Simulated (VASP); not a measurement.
Input of a VASP 6.6.1 run:

Contents of INCAR:

```
SYSTEM = MnSi3
PREC = Accurate
ENCUT = 500
EDIFF = 1E-6
ISMEAR = 0
SIGMA = 0.2
LREAL = .FALSE.
LASPH = .TRUE.
NELM = 200
ALGO = Normal
ISIF = 2
LWAVE = .FALSE.
LCHARG = .FALSE.
ISPIN = 2
MAGMOM = 4 0 0 0
LORBIT = 11
LMAXMIX = 4
GGA = PE
NBANDS = 24
GGA_COMPAT = .FALSE.
```

File KPOINTS:

```
Automatic mesh
0
G
  5 5 5
  0 0 0
```

The input POSCAR:

```
MnSi3
1.0
    5.1507007853     -0.0000000033      0.0000000000
   -2.5753503898      4.4606377290      0.0000000000
    0.0000000000      0.0000000000      2.5422316367
Mn Si
1 3
Direct
    0.0000000000      0.0000000000      0.0000000000
    0.5000013757      0.4999986243      0.0000000000
    0.5000013757      0.0000027514      0.0000000000
    0.9999972486      0.4999986243      0.0000000000
```

Potentials or basis: VASP PAW PBE potentials, release 64 (Mn_pv, Si).

Command:

```console
$ cat potpaw_PBE.64/Mn_pv/POTCAR potpaw_PBE.64/Si/POTCAR > POTCAR
$ mpirun -np 1 vasp_std > vasp.out
```

Q: What does it give for the site moments?

A: Mn +2.77; Si +0.00 μB.

Q: Estimate the net moment.

A: 3.00 μB per cell.

Q: Estimate the pressure.

A: 0.2 GPa.

Q: Predict the band gap on the k mesh.

A: Zero (filled and empty bands overlap).

Stress tensor (GPa, compression positive):
```
0.10 0.00 0.00
0.00 0.10 0.00
0.00 0.00 0.28
```

Caveat: the k points lie up to 0.49 Å⁻¹ apart, too coarse for converged energies and pressures of a metal.

The PBE single point behind this (4 atoms in its input) took 40 s of wall time on one MPI rank of Intel Xeon 8481C. The host was shared with other jobs, which can slow a run.
